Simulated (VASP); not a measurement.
TePt:

```
Te Pt
1.0
     4.11100    0.00000    0.00000
    -2.05550    3.56023    0.00000
     0.00000    0.00000    5.44600
Te Pt
2 2
Cartesian
  0.0000 2.3735 1.3615
  2.0555 1.1867 4.0845
  0.0000 0.0000 0.0000
  0.0000 0.0000 2.7230
```

```yaml
Program: VASP 6.6.1
Task: relaxation of cell and atoms
Functional: PBEsol
Potentials_or_basis: VASP PAW PBE potentials, release 64 (Te, Pt)
Cutoff: 500 eV
k_mesh: 6 × 6 × 4
Occupations: fermi-dirac, width 0.05 eV
Spin: no spin polarisation
```

At the start: pressure 11.4 GPa; volume 19.93 Å³/atom.

Where does the relaxation end?

Over 7 steps the energy falls by 48.4 meV/atom and the volume is 21.35 Å³/atom (+7.1 %); space group P6_3/mmc (No. 194, to 0.1 Å) before and after.

The path:
| step | energy change (eV) | largest force (eV/Å) | pressure (GPa) | volume (Å³) |
| --- | --- | --- | --- | --- |
| 1 | 0.0000 | 0.0000 | 11.38 | 79.71 |
| 2 | 0.3388 | 0.0000 | -12.76 | 97.18 |
| 3 | -0.1910 | 0.0000 | -0.41 | 85.71 |
| 4 | -0.1912 | 0.0000 | -0.08 | 85.50 |
| 5 | -0.1912 | 0.0000 | 0.11 | 85.38 |
| 6 | -0.1935 | 0.0000 | 0.14 | 85.39 |
| 7 | -0.1937 | 0.0000 | 0.16 | 85.39 |

Final structure:
```yaml
crystal:
  lattice:
    - [4.22445, 0.00000, 0.00000]
    - [-2.11222, 3.65848, 0.00000]
    - [0.00000, 0.00000, 5.52482]
  atoms:
    - { symbol: Te, position: [0.33333, 0.66667, 0.25000] }
    - { symbol: Te, position: [0.66667, 0.33333, 0.75000] }
    - { symbol: Pt, position: [0.00000, 0.00000, 0.00000] }
    - { symbol: Pt, position: [0.00000, 0.00000, 0.50000] }
```

Caveat: the PAW data sets were made with another functional, which shifts forces and pressure a little.

The PBEsol cell relaxation behind this (4 atoms in its input) took 3.2 min on one MPI rank of Intel Xeon 8481C. Launch command: `mpirun -np 1 vasp_std > vasp.out`. The host was shared, so the time is rough.
